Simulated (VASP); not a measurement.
# SiC62 (a cell with a defect) in VASP: further runs

SiC62 (a cell with a defect) is run at these levels: PBEsol, r2SCAN; tasks: single point.

All numbers are computed with VASP 6.6.1; they aren't measurements. Logs are shortened: lines on timing, memory, paths and dates and some standing lists are left out, and cuts for length are marked.

**1. The cell of the first run**

The cell holds a defect, 63 atoms: a = 7.108 Å, b = 7.108 Å, c = 7.108 Å, α = 90.00°, β = 90.00°, γ = 90.00°.

**2. Single point, PBEsol**

File INCAR:

```
SYSTEM = SiC62
PREC = Accurate ; ENCUT = 520
EDIFF = 1E-6 ; ISMEAR = -1
SIGMA = 0.05 ; LREAL = Auto
LASPH = .TRUE. ; NELM = 60
ALGO = Normal ; ISIF = 2
LWAVE = .FALSE. ; LCHARG = .TRUE.
GGA = PS ; LELF = .TRUE.
LVHAR = .TRUE. ; NBANDS = 163
ISYM = 0
```

File KPOINTS:

```
Automatic mesh
0
Gamma
  1 1 1
  0.25 0.25 0.25
```

File POSCAR:

```
SiC62
1.0
    7.1076060000      0.0000000000      0.0000000000
    0.0000000000      7.1076060000      0.0000000000
    0.0000000000      0.0000000000      7.1076060000
C Si
62 1
Direct
    0.9984820000      0.9983790000      0.9981770000
    0.9984920000      0.9984060000      0.4985170000
    0.9984950000      0.4987100000      0.9982110000
    0.0001300000      0.4988990000      0.4986900000
    0.4987990000      0.9984010000      0.9982080000
    0.4990000000      0.0000370000      0.4986760000
    0.4990000000      0.4988780000      0.9998500000
    0.1246060000      0.1245000000      0.1242920000
    0.1245820000      0.1244610000      0.6239480000
    0.1245820000      0.6241640000      0.1242520000
    0.1229530000      0.6239810000      0.6237870000
    0.6242850000      0.1244660000      0.1242650000
    0.6240790000      0.1228360000      0.6237940000
    0.6240860000      0.6239970000      0.1226380000
    0.2498290000      0.2497240000      0.0011830000
    0.2529550000      0.2528480000      0.5018040000
    0.2464060000      0.7500030000      0.0002800000
    0.2459610000      0.7535460000      0.4982690000
    0.7500960000      0.2462960000      0.0002970000
    0.7536310000      0.2458660000      0.4982940000
    0.7468730000      0.7467660000      0.9952110000
    0.7502720000      0.7502130000      0.4842850000
    0.3762130000      0.3761030000      0.1272680000
    0.3728040000      0.3726590000      0.6381610000
    0.3729870000      0.8765760000      0.1221790000
    0.3694510000      0.8769870000      0.6241760000
    0.8766700000      0.3728680000      0.1221950000
    0.8771190000      0.3693280000      0.6242050000
    0.8732600000      0.8731520000      0.1212840000
    0.8701280000      0.8700290000      0.6206640000
    0.2498310000      0.0013930000      0.2495330000
    0.2464160000      0.0004640000      0.7497990000
    0.2529430000      0.5020030000      0.2526300000
    0.2459410000      0.4984670000      0.7533530000
    0.7500850000      0.0004830000      0.2461040000
    0.7468640000      0.9954010000      0.7465600000
    0.7536360000      0.4984960000      0.2456700000
    0.7503070000      0.4844810000      0.7500840000
    0.3762160000      0.1274750000      0.3759140000
    0.3729880000      0.1223790000      0.8763640000
    0.3727580000      0.6384130000      0.3723760000
    0.3694330000      0.6243950000      0.8768120000
    0.8766610000      0.1223930000      0.3726670000
    0.8732550000      0.1214840000      0.8729480000
    0.8771350000      0.6244250000      0.3691070000
    0.8701410000      0.6208710000      0.8698420000
    0.0014850000      0.2497390000      0.2495450000
    0.0005720000      0.2463130000      0.7497990000
    0.0005800000      0.7499890000      0.2461100000
    0.9954920000      0.7467530000      0.7465500000
    0.5020980000      0.2528220000      0.2526230000
    0.4985560000      0.2458240000      0.7533620000
    0.4985610000      0.7535600000      0.2456450000
    0.4845820000      0.7502680000      0.7501010000
    0.1275860000      0.3761220000      0.3759220000
    0.1225020000      0.3728750000      0.8763610000
    0.1225010000      0.8765650000      0.3726740000
    0.1215920000      0.8731340000      0.8729290000
    0.6384940000      0.3726190000      0.3723920000
    0.6245320000      0.3692990000      0.8768440000
    0.6245250000      0.8770350000      0.3690970000
    0.6209800000      0.8700480000      0.8698510000
    0.5615400000      0.5613870000      0.5612460000
```

Potentials or basis: VASP PAW PBE potentials, release 64 (C, Si).

On the command line:

```bash
cat potpaw_PBE.64/C/POTCAR potpaw_PBE.64/Si/POTCAR > POTCAR
mpirun -np 1 vasp_std > vasp.out
```

OUTCAR:

```text
SYSTEM = SiC62
   PREC = Accurate
   ENCUT = 520
   EDIFF = 1E-6
   ISMEAR = -1
   LREAL = Auto
   LASPH = .TRUE.
   NELM = 60
   ISIF = 2
   GGA = PS
   ISYM = 0

 ion  position               nearest neighbor table
   1  0.998  0.998  0.998-  29 1.53  44 1.53  58 1.53   8 1.55
   2  0.998  0.998  0.499-  43 1.53  57 1.53   9 1.55  30 1.56
   3  0.998  0.499  0.998-  27 1.53  56 1.53  10 1.55  46 1.56
   4  0.000  0.499  0.499-  11 1.53  55 1.53  28 1.55  45 1.55
   5  0.499  0.998  0.998-  25 1.53  40 1.53  12 1.55  62 1.56
   6  0.499  0.000  0.499-  13 1.53  39 1.53  26 1.55  61 1.55
[... 54 lines left out ...]
  61  0.625  0.877  0.369-  22 1.51  35 1.53  53 1.53   6 1.55
  62  0.621  0.870  0.870-  36 1.54  21 1.54  54 1.55   5 1.56
  63  0.562  0.561  0.561-  24 1.97  22 1.97  38 1.97  59 1.98  41 1.98  54 1.98

IMPORTANT INFORMATION: All symmetrisations will be switched off!
NOSYMM: (Re-)initialisation of all symmetry stuff for point group C_1.

----------------------------------------------------------------------------------------

                                     Primitive cell

  volume of cell :     359.0625

  direct lattice vectors                    reciprocal lattice vectors
     7.107606000  0.000000000  0.000000000     0.140694349  0.000000000  0.000000000
     0.000000000  7.107606000  0.000000000     0.000000000  0.140694349  0.000000000
     0.000000000  0.000000000  7.107606000     0.000000000  0.000000000  0.140694349

  length of vectors
     7.107606000  7.107606000  7.107606000     0.140694349  0.140694349  0.140694349

  position of ions in fractional coordinates (direct lattice)
     0.998482000  0.998379000  0.998177000
     0.998492000  0.998406000  0.498517000
     0.998495000  0.498710000  0.998211000
     0.000130000  0.498899000  0.498690000
     0.498799000  0.998401000  0.998208000
     0.499000000  0.000037000  0.498676000
[... 55 lines left out ...]
     0.620980000  0.870048000  0.869851000
     0.561540000  0.561387000  0.561246000

  ion indices of the primitive-cell ions
   primitive index   ion index
                 1           1
                 2           2
                 3           3
                 4           4
                 5           5
                 6           6
[... 55 lines left out ...]
                62          62
                63          63

----------------------------------------------------------------------------------------

 KPOINTS: Automatic mesh

Automatic generation of k-mesh.
 Grid dimensions read from file:
 generate k-points for:    1    1    1

 Generating k-lattice:

  Cartesian coordinates                     Fractional coordinates (reciprocal lattice)
     0.140694349  0.000000000  0.000000000     1.000000000  0.000000000  0.000000000
     0.000000000  0.140694349  0.000000000     0.000000000  1.000000000  0.000000000
     0.000000000  0.000000000  0.140694349     0.000000000  0.000000000  1.000000000

  Length of vectors
     0.140694349  0.140694349  0.140694349

  Shift w.r.t. Gamma in fractional coordinates (k-lattice)
     0.250000000  0.250000000  0.250000000

 Subroutine IBZKPT returns following result:
 ===========================================

 Found      4 irreducible k-points:

 Following reciprocal coordinates:
            Coordinates               Weight
  0.250000  0.250000  0.250000      2.000000
 -0.250000  0.250000  0.250000      2.000000
 -0.250000 -0.250000  0.250000      2.000000
  0.250000 -0.250000  0.250000      2.000000
   k-points           NKPTS =      4   k-points in BZ     NKDIM =      4   number of bands    NBANDS=    163
   number of dos      NEDOS =    301   number of ions     NIONS =     63
   total plane-waves  NPLWV = 157464
   dimension x,y,z NGX =    54 NGY =   54 NGZ =   54
   dimension x,y,z NGXF=   108 NGYF=  108 NGZF=  108
   ions per type =              62   1
   NGX,Y,Z   is equivalent  to a cutoff of  12.63, 12.63, 12.63 a.u.
   NGXF,Y,Z  is equivalent  to a cutoff of  25.26, 25.26, 25.26 a.u.
 SYSTEM =  SiC62
   PREC   = accura    normal or accurate (medium, high low for compatibility)
   ISTART =      0    job   : 0-new  1-cont  2-samecut
   ICHARG =      2    charge: 1-file 2-atom 10-const
   ISPIN  =      1    spin polarized calculation?
   LNONCOLLINEAR =      F non collinear calculations
   LSORBIT =      F    spin-orbit coupling
   LASPH  =      T    aspherical Exc in radial PAW
   ENCUT  =  520.0 eV  38.22 Ry    6.18 a.u.  13.22 13.22 13.22*2*pi/ulx,y,z
   NELM   =     60;   NELMIN=  2; NELMDL= -5     # of ELM steps
   EDIFF  = 0.1E-05   stopping-criterion for ELM
   LREAL  =      T    real-space projection
   EDIFFG = 0.1E-04   stopping-criterion for IOM
   NSW    =      0    number of steps for IOM
   IBRION =     -1    ionic relax: 0-MD 1-quasi-New 2-CG
   NFREE  =      0    steps in history (QN), initial steepest desc. (CG)
   ISIF   =      2    stress and relaxation
   ISYM   =      0    0-nonsym 1-usesym 2-fastsym
   POTIM  = 0.5000    time-step for ionic-motion
   TEBEG  =    0.0;   TEEND  =   0.0 temperature during run
   PSTRESS=    0.0 pullay stress
   NELECT =     252.0000    total number of electrons
   NUPDOWN=      -1.0000    fix difference up-down
   EMIN   =  10.00;   EMAX   =-10.00  energy-range for DOS
   EFERMI =   0.00;   METHOD = LEGACY
   ISMEAR =    -1;   SIGMA  =   0.05  broadening in eV -4-tet -1-fermi 0-gaus
   EFERMI_NEDOS =   21; number of points for ismear=-14 and -15
   IALGO  =     38    algorithm
   IMIX   =      4    mixing-type and parameters
     AMIX     =   0.40;   BMIX     =  1.00
     AMIX_MAG =   1.60;   BMIX_MAG =  1.00
  volume/ion in A,a.u.               =       5.70        38.46
  Fermi-wavevector in a.u.,A,eV,Ry     =   1.454850  2.749269 28.797950  2.116590
  Thomas-Fermi vector in A             =   2.571953
   LORBIT       =      0    0 simple, 1 ext, 2 COOP (PROOUT), +10 PAW based schemes
   GGA     = PS    functional components
   LHFCALC =     F    Hartree Fock is set to
   AEXX    =    0.0000 exact exchange contribution
   IVDW    =     0    specifies the selected vdW correction
   LEPSILON=     F    determine dielectric tensor
   LRPA    =     F    only Hartree local field effects (RPA)
 non-spin polarized calculation
  energy-cutoff  :      520.00
  volume of cell :      359.06
 maximum number of plane-waves:      9651
 NGX is ok and might be reduce to    54

 number of electron     251.9999999 magnetization

 Free energy of the ion-electron system (eV)
  ---------------------------------------------------
  ext. energy  EPLUGINS =         0.00000000
  ---------------------------------------------------
  free energy    TOTEN  =      -597.04597065 eV

  energy without entropy =     -597.00082638  energy(sigma->0) =     -597.02339851

 E-fermi :  10.3592     XC(G=0): -13.4495

 val. band max:        9.8782393178   @ k =  -0.2500   0.2500   0.2500
 cond. band min:      10.3675900086   @ k =   0.2500   0.2500   0.2500
 fundamental gap:      0.4893506907
 Fermi energy:        10.3592243251

 k-point     1 :       0.2500    0.2500    0.2500
  band No.  band energies     occupation
      1     -11.2879      2.00000
      2     -10.2372      2.00000
      3     -10.2366      2.00000
      4      -9.8772      2.00000
      5      -9.0990      2.00000
      6      -9.0985      2.00000
[... 130 lines left out ...]
    137      16.1189      0.00000
    138      16.4760      0.00000

 k-point     2 :      -0.2500    0.2500    0.2500
  band No.  band energies     occupation
      1     -11.2928      2.00000
      2     -10.2363      2.00000
      3     -10.1275      2.00000
      4     -10.0096      2.00000
      5      -9.1005      2.00000
      6      -8.9792      2.00000
[... 130 lines left out ...]
    137      16.0309      0.00000
    138      16.4753      0.00000

 k-point     3 :      -0.2500   -0.2500    0.2500
  band No.  band energies     occupation
      1     -11.2928      2.00000
      2     -10.2367      2.00000
      3     -10.1273      2.00000
      4     -10.0092      2.00000
      5      -9.1008      2.00000
      6      -8.9795      2.00000
[... 130 lines left out ...]
    137      16.0320      0.00000
    138      16.4750      0.00000

 k-point     4 :       0.2500   -0.2500    0.2500
  band No.  band energies     occupation
      1     -11.2928      2.00000
      2     -10.2364      2.00000
      3     -10.1273      2.00000
      4     -10.0095      2.00000
      5      -9.1006      2.00000
      6      -8.9794      2.00000
[... 130 lines left out ...]
    137      16.0316      0.00000
    138      16.4750      0.00000
 [bands above 138 left out]

------------------------ aborting loop because EDIFF is reached ----------------------------------------

  FORCE on cell =-STRESS in cart. coord.  units (eV):
  Direction    XX          YY          ZZ          XY          YZ          ZX
  --------------------------------------------------------------------------------------
  -------------------------------------------------------------------------------------
  Total       10.5237749     10.5692694     10.6183182    -13.1756301    -13.2347025    -13.2051116
  in kB       46.9582711     47.1612724     47.3801339    -58.7911480    -59.0547357    -58.9226976
  external PRESSURE =      47.1665591 kB  Pullay stress =       0.0000000 kB

 VOLUME and BASIS-vectors are now :
 -----------------------------------------------------------------------------
  energy-cutoff  :      520.00
  volume of cell :      359.06
      direct lattice vectors                 reciprocal lattice vectors
     7.107606000  0.000000000  0.000000000     0.140694349  0.000000000  0.000000000
     0.000000000  7.107606000  0.000000000     0.000000000  0.140694349  0.000000000
     0.000000000  0.000000000  7.107606000     0.000000000  0.000000000  0.140694349

 POSITION                                       TOTAL-FORCE (eV/Angst)
 -----------------------------------------------------------------------------------
      7.09682      7.09608      7.09465         0.038789      0.037375      0.036887
      7.09689      7.09628      3.54326         0.211544      0.209334     -0.130421
      7.09691      3.54463      7.09489         0.212738     -0.126859      0.206913
      0.00092      3.54598      3.54449         0.004060      0.072725      0.071456
      3.54527      7.09624      7.09487        -0.120655      0.210932      0.209671
      3.54670      0.00026      3.54439         0.072822     -0.000280      0.074101
[... 55 lines left out ...]
      4.41368      6.18396      6.18256         0.005689     -0.220886     -0.219593
      3.99121      3.99012      3.98912        -0.000216      0.008006     -0.002377
 -----------------------------------------------------------------------------------
    total drift:                                0.000966      0.016268      0.032473

  FREE ENERGIE OF THE ION-ELECTRON SYSTEM (eV)
  ---------------------------------------------------
  free  energy   TOTEN  =      -597.0459706482 eV

  energy  without entropy=     -597.0008263794  energy(sigma->0) =     -597.02339851
```

Run time: 11 min. Hardware: 1 thread of Oxide Virtual Turin-like, shared host; peak memory 0.44 GiB.

What came out:

```yaml
Free_energy: -597.0460 eV
Pressure: 4.7 GPa
Largest_force: 0.328 eV/Å
Band_gap_on_the_k_mesh: zero (filled and empty bands touch)
```

Forces in eV/Å, atoms in the order of the input:
```
C    0.039  0.037  0.037
C    0.212  0.209 -0.130
C    0.213 -0.127  0.207
C    0.004  0.073  0.071
C   -0.121  0.211  0.210
C    0.073  0.000  0.074
C    0.074  0.074 -0.001
C   -0.047 -0.047 -0.040
C   -0.216 -0.212  0.125
C   -0.220  0.120 -0.211
C   -0.002 -0.065 -0.067
C    0.113 -0.217 -0.215
C   -0.065  0.002 -0.067
C   -0.064 -0.067  0.004
C    0.069  0.068  0.114
C    0.222  0.222 -0.003
C    0.081  0.022  0.060
C    0.048  0.034  0.060
C    0.027  0.080  0.061
C    0.036  0.044  0.057
C    0.094  0.096  0.124
C    0.202  0.193  0.109
C   -0.094 -0.093 -0.140
C   -0.196 -0.189 -0.097
C   -0.023 -0.086 -0.061
C   -0.037 -0.036 -0.063
C   -0.086 -0.016 -0.060
C   -0.044 -0.035 -0.067
C   -0.067 -0.064 -0.118
C   -0.227 -0.227  0.013
C    0.069  0.115  0.065
C    0.081  0.063  0.021
C    0.222 -0.004  0.220
C    0.052  0.060  0.035
C    0.030  0.062  0.079
C    0.099  0.126  0.097
C    0.037  0.056  0.040
C    0.198  0.110  0.182
C   -0.096 -0.141 -0.093
C   -0.025 -0.062 -0.087
C   -0.190 -0.110 -0.174
C   -0.036 -0.066 -0.041
C   -0.084 -0.058 -0.017
C   -0.066 -0.120 -0.063
C   -0.048 -0.073 -0.030
C   -0.223  0.007 -0.221
C    0.118  0.066  0.063
C    0.067  0.079  0.023
C    0.064  0.030  0.077
C    0.129  0.100  0.098
C   -0.004  0.225  0.223
C    0.068  0.051  0.036
C    0.067  0.035  0.042
C    0.114  0.184  0.180
C   -0.143 -0.096 -0.092
C   -0.065 -0.021 -0.086
C   -0.061 -0.085 -0.021
C   -0.121 -0.061 -0.061
C   -0.105 -0.182 -0.179
C   -0.077 -0.033 -0.046
C   -0.075 -0.045 -0.031
C    0.006 -0.221 -0.220
Si   0.000  0.008 -0.002
```

Stress tensor (GPa, compression positive):
```
 4.70 -5.88 -5.89
-5.88  4.72 -5.91
-5.89 -5.91  4.74
```

Caveat: the k points lie up to 0.44 Å⁻¹ apart; the PAW data sets were made with another functional, which shifts forces and pressure a little.

(Continued in part 2 of 2.)

The gap in the log of VASP goes by the Fermi energy; the results here count the filled bands.